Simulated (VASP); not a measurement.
Wanted: the native input for a VASP 6.6.1 run.

```yaml
Task: single point
Functional: PBE
Potentials_or_basis: VASP PAW PBE potentials, release 64 (Ge_d, Co)
Cutoff: 520 eV
k_mesh: 6 × 6 × 6
Occupations: gaussian, width 0.1 eV
Spin: no spin polarisation
Dipole_correction: no
Further_INCAR_settings: ALGO = Normal; EDIFF = 1e-06; NBANDS = 34
```

The structure of CoGe3 lies in POSCAR:

```
CoGe3
1.0
    3.9945493910      0.0000000000      0.0000000000
    0.0000000000      3.9945493910      0.0000000000
    0.0000000000      0.0000000000      3.9945493910
Ge Co
3 1
Direct
    0.0000000000      0.5000000000      0.5000000000
    0.5000000000      0.0000000000      0.5000000000
    0.5000000000      0.5000000000      0.0000000000
    0.0000000000      0.0000000000      0.0000000000
```

These files were run (other wordings do the same):

INCAR

```
ALGO     = Normal         # electronic algorithm
EDIFF    = 1E-6           # SCF threshold, eV
ENCUT    = 520            # plane-wave cutoff, eV
GGA      = PE             # functional
ISIF     = 2              # what is computed and relaxed
ISMEAR   = 0              # smearing method
LASPH    = T              # aspherical terms in the spheres
LCHARG   = F              # write CHGCAR
LREAL    = F              # projectors in reciprocal space
LWAVE    = F              # write WAVECAR
NBANDS   = 34             # bands
NELM     = 60             # most SCF steps
PREC     = Accurate       # precision mode
SIGMA    = 0.1            # smearing width, eV
```

KPOINTS

```
k-points
0
Gamma
  6 6 6
```

Potentials or basis: VASP PAW PBE potentials, release 64 (Ge_d, Co).

Run with:

```bash
$ cat potpaw_PBE.64/Ge_d/POTCAR potpaw_PBE.64/Co/POTCAR > POTCAR
$ mpirun -np 1 vasp_std > vasp.out
```

It gave:

```json
{
  "Pressure": "0.4 GPa",
  "Band gap on the k mesh": "zero (an odd number of electrons rules out a gap without spin polarisation)"
}
```

Caveat: the run has no spin polarisation.

Run time: 41 s on 1 thread of Intel(R) Xeon(R) 6975P-C (Granite Rapids) (shared host), peak memory 0.17 GiB.
